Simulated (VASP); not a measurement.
# SrO (Fm-3m) in VASP: single point with PBE

Aim: the single point of SrO with PBE.

Everything below comes from runs of VASP 6.6.1. Logs are shortened: lines on timing, memory, paths and dates and some standing lists are left out, and cuts for length are marked.

## 1. The cell of the first run

Symmetry: Fm-3m, No. 225, cubic system. The conventional cell has a = 5.133 Å, b = 5.133 Å, c = 5.133 Å, α = 90.00°, β = 90.00°, γ = 90.00°. Sr (site symmetry m-3m) has 6 O at 2.57 Å within 3.4 Å. Within 3.4 Å of O (site symmetry m-3m) lie 6 Sr at 2.57 Å.

## 2. Single point, PBE

INCAR

```
  ALGO = Normal
  EDIFF = 1E-6
  ENCUT = 600
  GGA = PE
  GGA_COMPAT = F
  ISIF = 2
  ISMEAR = 0
  LASPH = T
  LCHARG = F
  LREAL = F
  LWAVE = F
  NBANDS = 15
  NELM = 120
  PREC = Accurate
  SIGMA = 0.05
```

KPOINTS

```
k-points
0
Gamma
  8 8 8
```

POSCAR

```
SrO
1.0
    0.0000000000      2.5663000000      2.5663000000
    2.5663000000      0.0000000000      2.5663000000
    2.5663000000      2.5663000000      0.0000000000
Sr O
1 1
Direct
    0.5000000000      0.5000000000      0.5000000000
    0.0000000000      0.0000000000      0.0000000000
```

Potentials or basis: VASP PAW PBE potentials, release 64 (Sr_sv, O).

On the command line:

```console
> cat potpaw_PBE.64/Sr_sv/POTCAR potpaw_PBE.64/O/POTCAR > POTCAR
> mpirun -np 1 vasp_std > vasp.out
```

OUTCAR:

```text
EDIFF = 1E-6
   ENCUT = 600
   GGA = PE
   ISIF = 2
   ISMEAR = 0
   LASPH = T
   LREAL = F
   NELM = 120
   PREC = Accurate

 ion  position               nearest neighbor table
   1  0.500  0.500  0.500-   2 2.57   2 2.57   2 2.57   2 2.57   2 2.57   2 2.57
   2  0.000  0.000  0.000-   1 2.57   1 2.57   1 2.57   1 2.57   1 2.57   1 2.57

  LATTYP: Found a face centered cubic cell.
 ALAT       =     5.1326000000

  Lattice vectors:

 A1 = (   0.0000000000,   2.5663000000,   2.5663000000)
 A2 = (   2.5663000000,   0.0000000000,   2.5663000000)
 A3 = (   2.5663000000,   2.5663000000,   0.0000000000)

Analysis of symmetry for initial positions (statically):
=====================================================================
 Subroutine PRICEL returns:
 Original cell was already a primitive cell.

 Routine SETGRP: Setting up the symmetry group for a
 face centered cubic supercell.

 Subroutine GETGRP returns: Found 48 space group operations
 (whereof 48 operations were pure point group operations)
 out of a pool of 48 trial point group operations.

The static configuration has the point symmetry O_h .

Analysis of symmetry for dynamics (positions and initial velocities):
=====================================================================
 Subroutine PRICEL returns:
 Original cell was already a primitive cell.

 Routine SETGRP: Setting up the symmetry group for a
 face centered cubic supercell.

 Subroutine GETGRP returns: Found 48 space group operations
 (whereof 48 operations were pure point group operations)
 out of a pool of 48 trial point group operations.

The dynamic configuration has the point symmetry O_h .

 Subroutine INISYM returns: Found 48 space group operations
 (whereof 48 operations are pure point group operations),
 and found     1 'primitive' translations

----------------------------------------------------------------------------------------

                                     Primitive cell

  volume of cell :      33.8028

  direct lattice vectors                    reciprocal lattice vectors
     0.000000000  2.566300000  2.566300000    -0.194833028  0.194833028  0.194833028
     2.566300000  0.000000000  2.566300000     0.194833028 -0.194833028  0.194833028
     2.566300000  2.566300000  0.000000000     0.194833028  0.194833028 -0.194833028

  length of vectors
     3.629296265  3.629296265  3.629296265     0.337460704  0.337460704  0.337460704

  position of ions in fractional coordinates (direct lattice)
     0.500000000  0.500000000  0.500000000
     0.000000000  0.000000000  0.000000000

  ion indices of the primitive-cell ions
   primitive index   ion index
                 1           1
                 2           2

----------------------------------------------------------------------------------------

 KPOINTS: k-points

Automatic generation of k-mesh.
 Grid dimensions read from file:
 generate k-points for:    8    8    8

 Generating k-lattice:

  Cartesian coordinates                     Fractional coordinates (reciprocal lattice)
    -0.024354129  0.024354129  0.024354129     0.125000000  0.000000000  0.000000000
     0.024354129 -0.024354129  0.024354129     0.000000000  0.125000000  0.000000000
     0.024354129  0.024354129 -0.024354129     0.000000000  0.000000000  0.125000000

  Length of vectors
     0.042182588  0.042182588  0.042182588

  Shift w.r.t. Gamma in fractional coordinates (k-lattice)
     0.000000000  0.000000000  0.000000000

 Subroutine IBZKPT returns following result:
 ===========================================

 Found     29 irreducible k-points:

 Following reciprocal coordinates:
            Coordinates               Weight
  0.000000  0.000000  0.000000      1.000000
  0.125000  0.000000  0.000000      8.000000
  0.250000  0.000000  0.000000      8.000000
  0.375000  0.000000  0.000000      8.000000
  0.500000  0.000000  0.000000      4.000000
  0.125000  0.125000  0.000000      6.000000
[... 16 lines left out ...]
  0.500000  0.250000  0.125000     48.000000
 -0.375000  0.250000  0.125000     24.000000
 [... further k-points ...]
   k-points           NKPTS =     29   k-points in BZ     NKDIM =     29   number of bands    NBANDS=     15
   number of dos      NEDOS =    301   number of ions     NIONS =      2
   total plane-waves  NPLWV =  27000
   dimension x,y,z NGX =    30 NGY =   30 NGZ =   30
   dimension x,y,z NGXF=    60 NGYF=   60 NGZF=   60
   ions per type =               1   1
   NGX,Y,Z   is equivalent  to a cutoff of  13.74, 13.74, 13.74 a.u.
   NGXF,Y,Z  is equivalent  to a cutoff of  27.48, 27.48, 27.48 a.u.
 SYSTEM =  unknown system
   PREC   = accura    normal or accurate (medium, high low for compatibility)
   ISTART =      0    job   : 0-new  1-cont  2-samecut
   ICHARG =      2    charge: 1-file 2-atom 10-const
   ISPIN  =      1    spin polarized calculation?
   LNONCOLLINEAR =      F non collinear calculations
   LSORBIT =      F    spin-orbit coupling
   LASPH  =      T    aspherical Exc in radial PAW
   ENCUT  =  600.0 eV  44.10 Ry    6.64 a.u.   7.25  7.25  7.25*2*pi/ulx,y,z
   NELM   =    120;   NELMIN=  2; NELMDL= -5     # of ELM steps
   EDIFF  = 0.1E-05   stopping-criterion for ELM
   LREAL  =      F    real-space projection
   EDIFFG = 0.1E-04   stopping-criterion for IOM
   NSW    =      0    number of steps for IOM
   IBRION =     -1    ionic relax: 0-MD 1-quasi-New 2-CG
   NFREE  =      0    steps in history (QN), initial steepest desc. (CG)
   ISIF   =      2    stress and relaxation
   ISYM   =      2    0-nonsym 1-usesym 2-fastsym
   POTIM  = 0.5000    time-step for ionic-motion
   TEBEG  =    0.0;   TEEND  =   0.0 temperature during run
   PSTRESS=    0.0 pullay stress
   NELECT =      16.0000    total number of electrons
   NUPDOWN=      -1.0000    fix difference up-down
   EMIN   =  10.00;   EMAX   =-10.00  energy-range for DOS
   EFERMI =   0.00;   METHOD = LEGACY
   ISMEAR =     0;   SIGMA  =   0.05  broadening in eV -4-tet -1-fermi 0-gaus
   EFERMI_NEDOS =   21; number of points for ismear=-14 and -15
   IALGO  =     38    algorithm
   IMIX   =      4    mixing-type and parameters
     AMIX     =   0.40;   BMIX     =  1.00
     AMIX_MAG =   1.60;   BMIX_MAG =  1.00
  volume/ion in A,a.u.               =      16.90       114.06
  Fermi-wavevector in a.u.,A,eV,Ry     =   1.275843  2.410995 22.147245  1.627777
  Thomas-Fermi vector in A             =   2.408533
   LORBIT       =      0    0 simple, 1 ext, 2 COOP (PROOUT), +10 PAW based schemes
   GGA     = PE    functional components
   LHFCALC =     F    Hartree Fock is set to
   AEXX    =    0.0000 exact exchange contribution
   IVDW    =     0    specifies the selected vdW correction
   LEPSILON=     F    determine dielectric tensor
   LRPA    =     F    only Hartree local field effects (RPA)
 non-spin polarized calculation
 Gauss-broadening in eV      SIGMA  =   0.05
  energy-cutoff  :      600.00
  volume of cell :       33.80
 maximum number of plane-waves:      1158
 NGX is ok and might be reduce to    30

 number of electron      15.9999997 magnetization

 Free energy of the ion-electron system (eV)
  ---------------------------------------------------
  ext. energy  EPLUGINS =         0.00000000
  ---------------------------------------------------
  free energy    TOTEN  =       -12.03869563 eV

  energy without entropy =      -12.03869563  energy(sigma->0) =      -12.03869563

 E-fermi :   1.9574     XC(G=0): -10.0522

 val. band max:        1.6880537694   @ k =   0.0000   0.0000   0.0000
 cond. band min:       4.9508327259   @ k =   0.5000   0.5000   0.0000
 fundamental gap:      3.2627789565
 Fermi energy:         1.9574330606

 k-point     1 :       0.0000    0.0000    0.0000
  band No.  band energies     occupation
      1     -30.6809      2.00000
      2     -13.4090      2.00000
      3     -12.3130      2.00000
      4     -12.3130      2.00000
      5     -12.3130      2.00000
      6       1.6881      2.00000
      7       1.6881      2.00000
      8       1.6881      2.00000
      9       5.7116      0.00000
     10       7.9119      0.00000
     11       7.9119      0.00000
     12       7.9119      0.00000
     13      10.0915      0.00000
     14      10.0915      0.00000
     15      14.4284      0.00000

 k-point     2 :       0.1250    0.0000    0.0000
  band No.  band energies     occupation
      1     -30.6605      2.00000
      2     -13.7765      2.00000
      3     -12.3253      2.00000
      4     -12.3253      2.00000
      5     -11.9955      2.00000
      6       1.2348      2.00000
      7       1.4890      2.00000
      8       1.4890      2.00000
      9       6.4105      0.00000
     10       7.7633      0.00000
     11       8.2194      0.00000
     12       8.2194      0.00000
     13      10.5025      0.00000
     14      10.5025      0.00000
     15      15.4287      0.00000

 k-point     3 :       0.2500    0.0000    0.0000
  band No.  band energies     occupation
      1     -30.6108      2.00000
      2     -14.3527      2.00000
      3     -12.3548      2.00000
      4     -12.3548      2.00000
      5     -11.5405      2.00000
      6       0.4065      2.00000
      7       1.0595      2.00000
      8       1.0595      2.00000
      9       7.6949      0.00000
     10       7.9595      0.00000
     11       9.0540      0.00000
     12       9.0540      0.00000
     13      11.5291      0.00000
     14      11.5291      0.00000
     15      17.4281      0.00000
[... 343 lines left out ...]
 k-point    23 :       0.5000    0.2500    0.1250
  band No.  band energies     occupation
      1     -30.5346      2.00000
      2     -14.5492      2.00000
      3     -12.6840      2.00000
      4     -12.4903      2.00000
      5     -11.5111      2.00000
      6       0.1452      2.00000
      7       0.7470      2.00000
      8       1.1673      2.00000
      9       7.2647      0.00000
     10       8.9068      0.00000
     11      10.6332      0.00000
     12      10.7925      0.00000
     13      12.8010      0.00000
     14      13.7740      0.00000
     15      16.0545      0.00000

 k-point    24 :      -0.3750    0.2500    0.1250
  band No.  band energies     occupation
      1     -30.5178      2.00000
      2     -14.6175      2.00000
      3     -12.7071      2.00000
      4     -12.5457      2.00000
      5     -11.4817      2.00000
      6       0.1078      2.00000
      7       0.8187      2.00000
      8       0.8991      2.00000
      9       8.0766      0.00000
     10       8.4440      0.00000
     11      11.0383      0.00000
     12      11.2154      0.00000
     13      13.3272      0.00000
     14      14.6694      0.00000
     15      15.1103      0.00000

 [... further k-points ...]

------------------------ aborting loop because EDIFF is reached ----------------------------------------

  FORCE on cell =-STRESS in cart. coord.  units (eV):
  Direction    XX          YY          ZZ          XY          YZ          ZX
  --------------------------------------------------------------------------------------
  -------------------------------------------------------------------------------------
  Total        0.8088359      0.8088359      0.8088359      0.0000000      0.0000000     -0.0000000
  in kB       38.3370535     38.3370535     38.3370535      0.0000000      0.0000000     -0.0000000
  external PRESSURE =      38.3370535 kB  Pullay stress =       0.0000000 kB

 VOLUME and BASIS-vectors are now :
 -----------------------------------------------------------------------------
  energy-cutoff  :      600.00
  volume of cell :       33.80
      direct lattice vectors                 reciprocal lattice vectors
     0.000000000  2.566300000  2.566300000    -0.194833028  0.194833028  0.194833028
     2.566300000  0.000000000  2.566300000     0.194833028 -0.194833028  0.194833028
     2.566300000  2.566300000  0.000000000     0.194833028  0.194833028 -0.194833028

 POSITION                                       TOTAL-FORCE (eV/Angst)
 -----------------------------------------------------------------------------------
      2.56630      2.56630      2.56630        -0.000000      0.000000      0.000000
      0.00000      0.00000      0.00000         0.000000     -0.000000     -0.000000
 -----------------------------------------------------------------------------------
    total drift:                               -0.000000      0.000000      0.000000

  FREE ENERGIE OF THE ION-ELECTRON SYSTEM (eV)
  ---------------------------------------------------
  free  energy   TOTEN  =       -12.0386956334 eV

  energy  without entropy=      -12.0386956334  energy(sigma->0) =      -12.03869563
```

It took 24 s on 1 thread of Intel Xeon (Emerald Rapids), shared host; peak memory 0.18 GiB.

What came out:

```
Free energy            : -12.0387 eV
Pressure               : 3.8 GPa
Band gap on the k mesh : 3.26 eV (least direct gap 3.35 eV)
```

Levels at points of the mesh, in eV from the valence-band top:
```csv
k point,band 6,band 7,band 8,band 9,band 10,band 11
"(0.00, 0.00, 0.00)",0.00,0.00,0.00,4.02,6.22,6.22
"(0.50, 0.00, 0.00)",-2.18,-1.15,-1.15,6.58,8.50,8.88
"(0.50, 0.50, 0.00)",-0.42,-0.08,-0.08,3.26,7.85,10.21
```

Caveat: the cell stands under pressure. A k mesh can miss the band edges.
